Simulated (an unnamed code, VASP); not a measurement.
## SnS2 in VASP and in the unnamed code

Contents of POSCAR:

```
SnS2
1.0
    3.6235996058      0.0000000000      0.0000000000
   -1.8117998029      3.1381293118      0.0000000000
    0.0000000000      0.0000000000      5.4175484982
Sn S
1 2
Direct
    0.0000000000      0.0000000000      0.0000000000
    0.3333333333      0.6666666667      0.2720014038
    0.6666666667      0.3333333333      0.7279985962
```

Contents of INCAR.step1:

```
SYSTEM = SnS2
PREC = Accurate
ENCUT = 440
EDIFF = 1E-5
ISMEAR = 0
SIGMA = 0.05
LREAL = .False.
LASPH = .True.
NELM = 120
ALGO = Normal
ISIF = 2
LWAVE = .True.
LCHARG = .False.
GGA = PE
NBANDS = 20
GGA_COMPAT = .False.
```

INCAR.step2

```
SYSTEM = SnS2
PREC = Accurate
ENCUT = 440
EDIFF = 1E-6
ISMEAR = 0
SIGMA = 0.05
LREAL = .False.
LASPH = .True.
NELM = 120
ALGO = Normal
ISIF = 2
LWAVE = .False.
LCHARG = .False.
METAGGA = R2SCAN
LHFCALC = .True.
AEXX = 0.25
LMIXTAU = .True.
PRECFOCK = Normal
ISTART = 1
NBANDS = 20
GGA_COMPAT = .False.
```

File KPOINTS:

```
regular mesh
0
Gamma
  4 4 2
  0 0 0
```

Input for the unnamed code:

```yaml
crystal:
  lattice:
    - [3.6235996058, 0.0, 0.0]
    - [-1.8117998029, 3.1381293118, 0.0]
    - [0.0, 0.0, 5.4175484982]
  atoms:
    - { symbol: Sn, position: [0.0, 0.0, 0.0] }
    - { symbol: S, position: [0.3333333333, 0.6666666667, 0.2720014038] }
    - { symbol: S, position: [0.6666666667, 0.3333333333, 0.7279985962] }
basis:
  ecutwfc: 500
  ecutrho_ratio: 4
kpoints:
  mp_grid: { grid: [4, 4, 2] }
hamiltonian:
  xc: r2scan0
scf:
  occupations: { method: gaussian, width: 0.05 }
  n_extra_bands: 10
output:
  forces: true
  stress: true
  eigenvalues: true
  populations: true
  dos: { projected: true, de: 0.02 }
```

Alike in both runs: task single point; functional r2SCAN0; k mesh 4 × 4 × 2; occupations gaussian, width 0.05 eV; no spin polarisation.

|  | VASP | unnamed code |
| --- | --- | --- |
| version | VASP 6.6.1 | unnamed code |
| potentials or method | VASP PAW PBE potentials, release 64 (Sn_d, S) | scalar-relativistic, plane waves, PAW |
| plane-wave cutoff (eV) | 440 | 500 |
| valence electrons in the cell | 26 | 26 |

The unnamed code gave:

| Property | Result |
| --- | --- |
| gap on the k mesh at the Fermi level (eV) | 2.97 |
| least direct gap on the mesh (eV) | 3.43 |
| pressure (GPa) | 2.6 |
| traceless stress, the component that is largest in VASP (GPa) | -0.49 |
| rms of the force components (eV/Å) | 0.362 |

What did VASP give for the same quantities?

gap on the k mesh at the Fermi level (eV): 3.04; least direct gap on the mesh (eV): 3.53; pressure (GPa): 2.3; traceless stress, the component that is largest in VASP (GPa): -0.47; rms of the force components (eV/Å): 0.349.

VASP's potentials were made for PBE, not for r2SCAN0. Atom by atom the forces differ by 0.013 eV/Å (rms over components). The functional is the same, so the differences come from potentials, cutoffs and numerics. The unnamed code's warnings: stress exchange threshold loose, stress scf threshold loose.

The k mesh is coarse, so the values compare programs but aren't converged.

Cost of the runs:

- unnamed code: 8 s of wall time on 4 threads of an Arm Neoverse V1, started by `dft run input.yaml --threads 4 --pin off --max-ram 8192MiB --backend cpu --events-out ev --progress --plain --runs-dir out`.

Each run was timed once on a shared host, so it is rough. A run may also have computed things that aren't shown. The unnamed code was a development build.
